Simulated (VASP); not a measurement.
# Na16Cu (a cell with a defect) in VASP: notebook

The runs below take Na16Cu (a cell with a defect) through single point, with PBE.

Everything below comes from runs of VASP 6.6.1. Logs are shortened: lines on timing, memory, paths and dates and some standing lists are left out, and cuts for length are marked.

## Step 1: The cell of the first run

The cell holds a defect, 17 atoms: a = 8.460 Å, b = 8.460 Å, c = 8.460 Å, α = 90.00°, β = 90.00°, γ = 90.00°.

## Step 2: Single point, PBE

Contents of INCAR:

```
PREC     = Accurate       # precision mode
ENCUT    = 520            # plane-wave cutoff, eV
EDIFF    = 1E-6           # SCF threshold, eV
ISMEAR   = 0              # smearing method
SIGMA    = 0.15           # smearing width, eV
LREAL    = Auto         
LASPH    = True           # aspherical terms in the spheres
NELM     = 100            # most SCF steps
ALGO     = Normal         # electronic algorithm
ISIF     = 2              # what is computed and relaxed
LWAVE    = False          # write WAVECAR
LCHARG   = True           # write CHGCAR
GGA      = PE             # functional
LELF     = True           # ELF
LVHAR    = True         
NBANDS   = 76             # bands
```

Contents of KPOINTS:

```
Automatic mesh
0
Gamma
  2 2 2
```

Contents of POSCAR:

```
Na16Cu
1.0
    8.4600000000      0.0000000000      0.0000000000
    0.0000000000      8.4600000000      0.0000000000
    0.0000000000      0.0000000000      8.4600000000
Na Cu
16 1
Direct
    0.0418432624     -0.0000765957     -0.0534985816
    0.4577235225     -0.0000718676     -0.0535049645
    0.0261203310      0.4997684397      0.0388968085
   -0.0542559102     -0.0000327423      0.5090087470
    0.2498608747      0.2080119385      0.3038507092
    0.4734994090      0.4997656028      0.0389535461
    0.5533758865     -0.0000452719      0.5095860520
    0.7495748227      0.2237341608      0.2113303783
   -0.0244905437      0.4999431442      0.4806709220
    0.2498600473      0.7917643026      0.3038169031
    0.2499172577      0.3033744681      0.7407648936
    0.5239140662      0.4999479905      0.4808070922
    0.7495729314      0.7760602837      0.2113821513
    0.7499377069      0.2741223404      0.7694933806
    0.2499333333      0.6961465721      0.7410809693
    0.7499280142      0.7255427896      0.7695654846
    0.2494849882     -0.0002778960      0.6249061466
```

Potentials or basis: VASP PAW PBE potentials, release 64 (Na_pv, Cu).

The run is started by

```bash
$ cat potpaw_PBE.64/Na_pv/POTCAR potpaw_PBE.64/Cu/POTCAR > POTCAR
$ mpirun -np 1 vasp_std > vasp.out
```

OUTCAR:

```text
PREC = Accurate
   ENCUT = 520
   EDIFF = 1E-6
   ISMEAR = 0
   LREAL = Auto
   LASPH = True
   NELM = 100
   ISIF = 2
   GGA = PE

 ion  position               nearest neighbor table
   1  0.042  1.000  0.947-
   2  0.458  1.000  0.946-
   3  0.026  0.500  0.039-
   4  0.946  1.000  0.509-  17 2.75
   5  0.250  0.208  0.304-
   6  0.473  0.500  0.039-
   7  0.553  1.000  0.510-  17 2.75
   8  0.750  0.224  0.211-
   9  0.976  0.500  0.481-
  10  0.250  0.792  0.304-
  11  0.250  0.303  0.741-  17 2.75
  12  0.524  0.500  0.481-
  13  0.750  0.776  0.211-
  14  0.750  0.274  0.769-
  15  0.250  0.696  0.741-  17 2.75
  16  0.750  0.726  0.770-
  17  0.249  1.000  0.625-  11 2.75   7 2.75  15 2.75   4 2.75

  LATTYP: Found a simple cubic cell.
 ALAT       =     8.4600000000

  Lattice vectors:

 A1 = (   8.4600000000,   0.0000000000,   0.0000000000)
 A2 = (   0.0000000000,   8.4600000000,   0.0000000000)
 A3 = (   0.0000000000,   0.0000000000,   8.4600000000)

Analysis of symmetry for initial positions (statically):
=====================================================================
 Subroutine PRICEL returns:
 Original cell was already a primitive cell.

 Routine SETGRP: Setting up the symmetry group for a
 simple cubic supercell.

 Subroutine GETGRP returns: Found  1 space group operations
 (whereof  1 operations were pure point group operations)
 out of a pool of 48 trial point group operations.

The static configuration has the point symmetry C_1 .

Analysis of symmetry for dynamics (positions and initial velocities):
=====================================================================
 Subroutine PRICEL returns:
 Original cell was already a primitive cell.

 Routine SETGRP: Setting up the symmetry group for a
 simple cubic supercell.

 Subroutine GETGRP returns: Found  1 space group operations
 (whereof  1 operations were pure point group operations)
 out of a pool of 48 trial point group operations.

The dynamic configuration has the point symmetry C_1 .

 Subroutine INISYM returns: Found  1 space group operations
 (whereof  1 operations are pure point group operations),
 and found     1 'primitive' translations

----------------------------------------------------------------------------------------

                                     Primitive cell

  volume of cell :     605.4957

  direct lattice vectors                    reciprocal lattice vectors
     8.460000000  0.000000000  0.000000000     0.118203310  0.000000000  0.000000000
     0.000000000  8.460000000  0.000000000     0.000000000  0.118203310  0.000000000
     0.000000000  0.000000000  8.460000000     0.000000000  0.000000000  0.118203310

  length of vectors
     8.460000000  8.460000000  8.460000000     0.118203310  0.118203310  0.118203310

  position of ions in fractional coordinates (direct lattice)
     0.041843262  0.999923404  0.946501418
     0.457723522  0.999928132  0.946495035
     0.026120331  0.499768440  0.038896808
     0.945744090  0.999967258  0.509008747
     0.249860875  0.208011939  0.303850709
     0.473499409  0.499765603  0.038953546
[... 9 lines left out ...]
     0.749928014  0.725542790  0.769565485
     0.249484988  0.999722104  0.624906147

  ion indices of the primitive-cell ions
   primitive index   ion index
                 1           1
                 2           2
                 3           3
                 4           4
                 5           5
                 6           6
[... 9 lines left out ...]
                16          16
                17          17

----------------------------------------------------------------------------------------

 KPOINTS: Automatic mesh

Automatic generation of k-mesh.
 Grid dimensions read from file:
 generate k-points for:    2    2    2

 Generating k-lattice:

  Cartesian coordinates                     Fractional coordinates (reciprocal lattice)
     0.059101655  0.000000000  0.000000000     0.500000000  0.000000000  0.000000000
     0.000000000  0.059101655  0.000000000     0.000000000  0.500000000  0.000000000
     0.000000000  0.000000000  0.059101655     0.000000000  0.000000000  0.500000000

  Length of vectors
     0.059101655  0.059101655  0.059101655

  Shift w.r.t. Gamma in fractional coordinates (k-lattice)
     0.000000000  0.000000000  0.000000000

 Subroutine IBZKPT returns following result:
 ===========================================

 Found      8 irreducible k-points:

 Following reciprocal coordinates:
            Coordinates               Weight
  0.000000  0.000000  0.000000      1.000000
  0.500000  0.000000  0.000000      1.000000
  0.000000  0.500000  0.000000      1.000000
  0.000000  0.000000  0.500000      1.000000
  0.500000  0.500000  0.000000      1.000000
  0.000000  0.500000  0.500000      1.000000
  0.500000  0.000000  0.500000      1.000000
  0.500000  0.500000  0.500000      1.000000
   k-points           NKPTS =      8   k-points in BZ     NKDIM =      8   number of bands    NBANDS=     76
   number of dos      NEDOS =    301   number of ions     NIONS =     17
   total plane-waves  NPLWV = 262144
   dimension x,y,z NGX =    64 NGY =   64 NGZ =   64
   dimension x,y,z NGXF=   128 NGYF=  128 NGZF=  128
   ions per type =              16   1
   NGX,Y,Z   is equivalent  to a cutoff of  12.58, 12.58, 12.58 a.u.
   NGXF,Y,Z  is equivalent  to a cutoff of  25.15, 25.15, 25.15 a.u.
 SYSTEM =  unknown system
   PREC   = accura    normal or accurate (medium, high low for compatibility)
   ISTART =      0    job   : 0-new  1-cont  2-samecut
   ICHARG =      2    charge: 1-file 2-atom 10-const
   ISPIN  =      1    spin polarized calculation?
   LNONCOLLINEAR =      F non collinear calculations
   LSORBIT =      F    spin-orbit coupling
   LASPH  =      T    aspherical Exc in radial PAW
   ENCUT  =  520.0 eV  38.22 Ry    6.18 a.u.  15.73 15.73 15.73*2*pi/ulx,y,z
   NELM   =    100;   NELMIN=  2; NELMDL= -5     # of ELM steps
   EDIFF  = 0.1E-05   stopping-criterion for ELM
   LREAL  =      T    real-space projection
   EDIFFG = 0.1E-04   stopping-criterion for IOM
   NSW    =      0    number of steps for IOM
   IBRION =     -1    ionic relax: 0-MD 1-quasi-New 2-CG
   NFREE  =      0    steps in history (QN), initial steepest desc. (CG)
   ISIF   =      2    stress and relaxation
   ISYM   =      2    0-nonsym 1-usesym 2-fastsym
   POTIM  = 0.5000    time-step for ionic-motion
   TEBEG  =    0.0;   TEEND  =   0.0 temperature during run
   PSTRESS=    0.0 pullay stress
   NELECT =     123.0000    total number of electrons
   NUPDOWN=      -1.0000    fix difference up-down
   EMIN   =  10.00;   EMAX   =-10.00  energy-range for DOS
   EFERMI =   0.00;   METHOD = LEGACY
   ISMEAR =     0;   SIGMA  =   0.15  broadening in eV -4-tet -1-fermi 0-gaus
   EFERMI_NEDOS =   21; number of points for ismear=-14 and -15
   IALGO  =     38    algorithm
   IMIX   =      4    mixing-type and parameters
     AMIX     =   0.40;   BMIX     =  1.00
     AMIX_MAG =   1.60;   BMIX_MAG =  1.00
  volume/ion in A,a.u.               =      35.62       240.36
  Fermi-wavevector in a.u.,A,eV,Ry     =   0.962364  1.818605 12.600968  0.926145
  Thomas-Fermi vector in A             =   2.091817
   LORBIT       =      0    0 simple, 1 ext, 2 COOP (PROOUT), +10 PAW based schemes
   GGA     = PE    functional components
   LHFCALC =     F    Hartree Fock is set to
   AEXX    =    0.0000 exact exchange contribution
   IVDW    =     0    specifies the selected vdW correction
   LEPSILON=     F    determine dielectric tensor
   LRPA    =     F    only Hartree local field effects (RPA)
 non-spin polarized calculation
 Gauss-broadening in eV      SIGMA  =   0.15
  energy-cutoff  :      520.00
  volume of cell :      605.50
 maximum number of plane-waves:     16384
 NGX is ok and might be reduce to    64

 number of electron     123.0000029 magnetization

 Free energy of the ion-electron system (eV)
  ---------------------------------------------------
  ext. energy  EPLUGINS =         0.00000000
  ---------------------------------------------------
  free energy    TOTEN  =       -23.64420079 eV

  energy without entropy =      -23.49175932  energy(sigma->0) =      -23.56798006

 E-fermi :   0.2645     XC(G=0):  -6.6206

 val. band max:        0.2259963644   @ k =   0.5000   0.0000   0.5000
 cond. band min:       0.2698138340   @ k =   0.5000   0.0000   0.5000
 fundamental gap:      0.0438174697
 Fermi energy:         0.2645299031

 k-point     1 :       0.0000    0.0000    0.0000
  band No.  band energies     occupation
      1     -24.6270      2.00000
      2     -24.6186      2.00000
      3     -24.6185      2.00000
      4     -24.6162      2.00000
      5     -24.6124      2.00000
      6     -24.6106      2.00000
[... 65 lines left out ...]
     72       1.6678      0.00000
     73       2.8325      0.00000

 k-point     2 :       0.5000    0.0000    0.0000
  band No.  band energies     occupation
      1     -24.6246      2.00000
      2     -24.6217      2.00000
      3     -24.6183      2.00000
      4     -24.6167      2.00000
      5     -24.6121      2.00000
      6     -24.6103      2.00000
[... 65 lines left out ...]
     72       2.1164      0.00000
     73       2.1493      0.00000

 k-point     3 :       0.0000    0.5000    0.0000
  band No.  band energies     occupation
      1     -24.6245      2.00000
      2     -24.6219      2.00000
      3     -24.6182      2.00000
      4     -24.6167      2.00000
      5     -24.6120      2.00000
      6     -24.6107      2.00000
[... 369 lines left out ...]
     72       2.6184      0.00000
     73       2.7032      0.00000

 k-point     8 :       0.5000    0.5000    0.5000
  band No.  band energies     occupation
      1     -24.6217      2.00000
      2     -24.6215      2.00000
      3     -24.6209      2.00000
      4     -24.6170      2.00000
      5     -24.6114      2.00000
      6     -24.6105      2.00000
[... 65 lines left out ...]
     72       2.6816      0.00000
     73       2.7054      0.00000
 [bands above 73 left out]

------------------------ aborting loop because EDIFF is reached ----------------------------------------

  FORCE on cell =-STRESS in cart. coord.  units (eV):
  Direction    XX          YY          ZZ          XY          YZ          ZX
  --------------------------------------------------------------------------------------
  -------------------------------------------------------------------------------------
  Total        0.9473398      0.9413807     -0.3595326     -0.0000264     -0.0018141      0.0038867
  in kB        2.5067168      2.4909487     -0.9513445     -0.0000698     -0.0048001      0.0102845
  external PRESSURE =       1.3487737 kB  Pullay stress =       0.0000000 kB

 VOLUME and BASIS-vectors are now :
 -----------------------------------------------------------------------------
  energy-cutoff  :      520.00
  volume of cell :      605.50
      direct lattice vectors                 reciprocal lattice vectors
     8.460000000  0.000000000  0.000000000     0.118203310  0.000000000  0.000000000
     0.000000000  8.460000000  0.000000000     0.000000000  0.118203310  0.000000000
     0.000000000  0.000000000  8.460000000     0.000000000  0.000000000  0.118203310

 POSITION                                       TOTAL-FORCE (eV/Angst)
 -----------------------------------------------------------------------------------
      0.35399      8.45935      8.00740        -0.014835     -0.000309      0.003509
      3.87234      8.45939      8.00735         0.014506     -0.000293      0.003385
      0.22098      4.22804      0.32907        -0.003863     -0.000067     -0.005271
      8.00099      8.45972      4.30621         0.016701     -0.000323      0.002494
      2.11382      1.75978      2.57058        -0.000560      0.012571     -0.003815
      4.00581      4.22802      0.32955         0.003466     -0.000044     -0.005964
[... 9 lines left out ...]
      6.34439      6.13809      6.51052        -0.000230      0.005014      0.003684
      2.11064      8.45765      5.28671         0.000214      0.000075      0.000404
 -----------------------------------------------------------------------------------
    total drift:                               -0.000098     -0.000144      0.000215

  FREE ENERGIE OF THE ION-ELECTRON SYSTEM (eV)
  ---------------------------------------------------
  free  energy   TOTEN  =       -23.6442007885 eV

  energy  without entropy=      -23.4917593232  energy(sigma->0) =      -23.56798006
```

Wall time 5.3 min (1 thread of Intel Xeon Platinum 8488C (Sapphire Rapids), shared host); peak memory 0.66 GiB.

What came out:

```yaml
Free_energy: -23.6442 eV
Pressure: 0.1 GPa
Largest_force: 0.017 eV/Å
Band_gap_on_the_k_mesh: zero (an odd number of electrons rules out a gap without spin polarisation)
```

Forces on the atoms (eV/Å):
```
Na  -0.015  0.000  0.004
Na   0.015  0.000  0.003
Na  -0.004  0.000 -0.005
Na   0.017  0.000  0.002
Na  -0.001  0.013 -0.004
Na   0.003  0.000 -0.006
Na  -0.015  0.000  0.001
Na   0.000  0.003  0.006
Na   0.005  0.000 -0.003
Na  -0.001 -0.013 -0.004
Na   0.000 -0.012 -0.001
Na  -0.004  0.000 -0.004
Na   0.000 -0.004  0.005
Na   0.000 -0.004  0.004
Na  -0.001  0.013 -0.002
Na   0.000  0.005  0.004
Cu   0.000  0.000  0.000
```

Caveat: the k points lie up to 0.37 Å⁻¹ apart, too coarse for converged energies and pressures of a metal.

## Step 3: Single point, PBE

Contents of INCAR:

```
SYSTEM = Na16Cu
ALGO     = Normal         ! electronic algorithm
EDIFF    = 1E-6           ! SCF threshold, eV
ENCUT    = 520            ! plane-wave cutoff, eV
GGA      = PE             ! functional
ISIF     = 2              ! what is computed and relaxed
ISMEAR   = 0              ! smearing method
LASPH    = .True.         ! aspherical terms in the spheres
LCHARG   = .False.        ! write CHGCAR
LREAL    = Auto         
LWAVE    = .False.        ! write WAVECAR
NBANDS   = 76             ! bands
NELM     = 60             ! most SCF steps
PREC     = Accurate       ! precision mode
SIGMA    = 0.15           ! smearing width, eV
```

Contents of KPOINTS:

```
k-points
0
Gamma
  2 2 2
  0 0 0
```

Contents of POSCAR:

```
Na16Cu
1.0
    8.4600000000      0.0000000000      0.0000000000
    0.0000000000      8.4600000000      0.0000000000
    0.0000000000      0.0000000000      8.4600000000
Na Cu
16 1
Direct
    0.0418433113     -0.0000766154     -0.0534985338
    0.4577235758     -0.0000718192     -0.0535049315
    0.0261203746      0.4997684084      0.0388968600
   -0.0542559455     -0.0000327157      0.5090087184
    0.2498608220      0.2080119731      0.3038506965
    0.4734993969      0.4997655691      0.0389535816
    0.5533758426     -0.0000453262      0.5095860886
    0.7495747965      0.2237341481      0.2113303402
   -0.0244905550      0.4999431174      0.4806709754
    0.2498599874      0.7917643406      0.3038169262
    0.2499172681      0.3033744552      0.7407649221
    0.5239141105      0.4999480421      0.4808071502
    0.7495729907      0.7760603089      0.2113821766
    0.7499377089      0.2741223823      0.7694934217
    0.2499333206      0.6961465731      0.7410809931
    0.7499280579      0.7255427518      0.7695654253
    0.2494849367     -0.0002778936      0.6249061897
```

Potentials or basis: VASP PAW PBE potentials, release 64 (Na_pv, Cu).

The run is started by

```bash
$ cat potpaw_PBE.64/Na_pv/POTCAR potpaw_PBE.64/Cu/POTCAR > POTCAR
$ mpirun -np 1 vasp_std > vasp.out
```

Run time: 9.9 min. Hardware: 1 thread of Intel Xeon 8481C, shared host; peak memory 0.66 GiB.

The run converged. Its results:

```
Free energy            : -23.6442 eV
Pressure               : 0.1 GPa
Largest force          : 0.017 eV/Å
Band gap on the k mesh : zero (an odd number of electrons rules out a gap without spin polarisation)
```

Forces on the atoms (eV/Å):
```
Na  -0.015  0.000  0.004
Na   0.015  0.000  0.003
Na  -0.004  0.000 -0.005
Na   0.017  0.000  0.002
Na  -0.001  0.013 -0.004
Na   0.003  0.000 -0.006
Na  -0.015  0.000  0.001
Na   0.000  0.003  0.006
Na   0.005  0.000 -0.003
Na  -0.001 -0.013 -0.004
Na   0.000 -0.012 -0.001
Na  -0.004  0.000 -0.004
Na   0.000 -0.004  0.005
Na   0.000 -0.004  0.004
Na  -0.001  0.013 -0.002
Na   0.000  0.005  0.004
Cu   0.000  0.000  0.000
```

Stress tensor (GPa, compression positive):
```
 0.25  0.00  0.00
 0.00  0.25  0.00
 0.00  0.00 -0.10
```

Levels at points of the mesh, in eV from the Fermi level:
```
           k point  band 58  band 59  band 60  band 61  band 62  band 63
(0.00, 0.00, 0.00)    -0.98    -0.94    -0.87     0.22     0.70     0.87
(0.50, 0.00, 0.00)    -0.57    -0.51    -0.44    -0.40    -0.39    -0.34
(0.00, 0.50, 0.00)    -0.57    -0.51    -0.44    -0.40    -0.39    -0.34
(0.00, 0.00, 0.50)    -0.54    -0.53    -0.48    -0.45    -0.36    -0.36
(0.50, 0.50, 0.00)    -0.55    -0.20     0.03     0.03     0.05     0.06
(0.00, 0.50, 0.50)    -0.74    -0.13    -0.04     0.01     0.06     0.09
(0.50, 0.00, 0.50)    -0.74    -0.13    -0.04     0.01     0.06     0.09
(0.50, 0.50, 0.50)    -1.47    -1.45    -1.41    -1.41     1.45     1.76
```

Caveat: the k points lie up to 0.37 Å⁻¹ apart, too coarse for converged energies and pressures of a metal.

[end of part 1 of 2]

The gap in the log of VASP goes by the Fermi energy; the results here count the filled bands.